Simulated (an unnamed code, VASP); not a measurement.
## GaSb: VASP beside the unnamed code

```
Ga Sb
1.0
     0.00000    3.06588    3.09654
     3.06588    0.00000    3.09654
     3.06588    3.06588    0.00000
Ga Sb
1 1
Direct
  0.00000 0.00000 0.00000
  0.25000 0.25000 0.25000
```

Change from the starting cell: uniaxial_z strain +1.0%.

Alike in both runs: task single point; functional r2SCAN; k mesh 8 × 8 × 8; occupations fermi-dirac, width 0.02 eV; no spin polarisation.

|  | VASP | unnamed code |
| --- | --- | --- |
| version | VASP 6.6.1 | unnamed code |
| potentials or method | VASP PAW PBE potentials, release 64 (Ga_d, Sb_d_GW) | plane waves, PAW |
| plane-wave cutoff (eV) | 550 | 500 |
| valence electrons in the cell | 28 | 28 |

```csv
,VASP,unnamed code,unnamed code less VASP
pressure (GPa),-0.5,-0.5,0.00
"traceless stress, the component that is largest in VASP (GPa)",-0.34,-0.34,0.000
```

VASP's potentials were made for PBE, not for r2SCAN. With one functional, cell and mesh, what is left measures potentials, basis and numerics.

Neither program's run includes spin-orbit coupling.

Time and hardware:

- unnamed code: 5.5 s of wall time on 2 threads of an AMD EPYC 7R13 (Zen 3), started by `dft run input.yaml --threads 2 --pin off --max-ram 20275MiB --backend cpu --events-out ev --progress --plain --runs-dir out`.

Each run was timed once on a shared host, so it is rough. A run may also have computed things that aren't shown. The unnamed code was a development build.
